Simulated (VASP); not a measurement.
Ho2O:

```
Ho O
1.0
     3.34713    0.00000    0.00000
     0.00000    3.34713    0.00000
     0.00000    0.00000    5.11468
Ho O
2 1
Direct
  0.50000 0.50000 0.00000
  0.00000 0.00000 0.50000
  0.00000 0.00000 0.00000
```

The cell was generated, and may not be a known phase.

```yaml
Program: VASP 6.6.1
Task: relaxation of cell and atoms
Functional: PBE
Potentials_or_basis: VASP PAW PBE potentials, release 64 (Ho_3, O), 4f in core
Cutoff: 600 eV
k_mesh: 10 × 10 × 8
Occupations: gaussian, width 0.1 eV
Spin: no spin polarisation
```

At the start: pressure 0.7 GPa; volume 19.10 Å³/atom.

Question: How do energy, volume and symmetry change on relaxing?

Answer: Over 23 steps the energy falls by 18.1 meV/atom and the volume is 19.16 Å³/atom (+0.3 %); space group P4/mmm (No. 123, to 0.1 Å) before and after.

Step by step:
| step | energy change (eV) | largest force (eV/Å) | pressure (GPa) | volume (Å³) |
| --- | --- | --- | --- | --- |
| 1 | 0.0000 | 0.0000 | 0.66 | 57.30 |
| 2 | -0.0023 | 0.0000 | -0.53 | 57.96 |
| 3 | -0.0023 | 0.0000 | -0.42 | 57.89 |
| 4 | -0.0044 | 0.0000 | -0.38 | 57.75 |
| 5 | -0.0119 | 0.0000 | -0.14 | 57.32 |
| 6 | -0.0352 | 0.0000 | 1.11 | 56.39 |
| 7 | 0.1038 | 0.0000 | 8.36 | 54.23 |
| 8 | -0.0380 | 0.0000 | 1.47 | 56.22 |
| 9 | -0.0357 | 0.0000 | 3.24 | 55.53 |
| 10 | -0.0405 | 0.0000 | 2.10 | 55.95 |
| 11 | -0.0405 | 0.0000 | 2.34 | 55.85 |
| 12 | -0.0408 | 0.0000 | 2.36 | 55.85 |
| 13 | -0.0415 | 0.0000 | 2.48 | 55.84 |
| 14 | -0.0413 | 0.0000 | 2.73 | 55.83 |
| 15 | -0.0417 | 0.0000 | 2.58 | 55.84 |
| 16 | -0.0426 | 0.0000 | 2.45 | 55.89 |
| 17 | -0.0450 | 0.0000 | 2.18 | 56.06 |
| 18 | -0.0490 | 0.0000 | 1.65 | 56.40 |
| 19 | -0.0536 | 0.0000 | 0.56 | 57.08 |
| 20 | -0.0542 | 0.0000 | 0.04 | 57.42 |
| 21 | -0.0542 | 0.0000 | 0.03 | 57.45 |
| 22 | -0.0542 | 0.0000 | -0.05 | 57.48 |
| 23 | -0.0542 | 0.0000 | -0.03 | 57.47 |

Final structure:
```yaml
crystal:
  lattice:
    - [3.51491, 0.00000, 0.00000]
    - [0.00000, 3.51491, 0.00000]
    - [0.00000, 0.00000, 4.65181]
  atoms:
    - { symbol: Ho, position: [0.50000, 0.50000, 0.00000] }
    - { symbol: Ho, position: [0.00000, 0.00000, 0.50000] }
    - { symbol: O, position: [0.00000, 0.00000, 0.00000] }
```

Caveat: the run has no spin polarisation.

Cost: the PBE cell relaxation behind this (3 atoms in its input) took 11 min of wall time on one MPI rank of Intel Xeon 6975P-C (Granite Rapids). The command was `mpirun -np 1 vasp_std > vasp.out`. The host was shared with other jobs, which can slow a run.
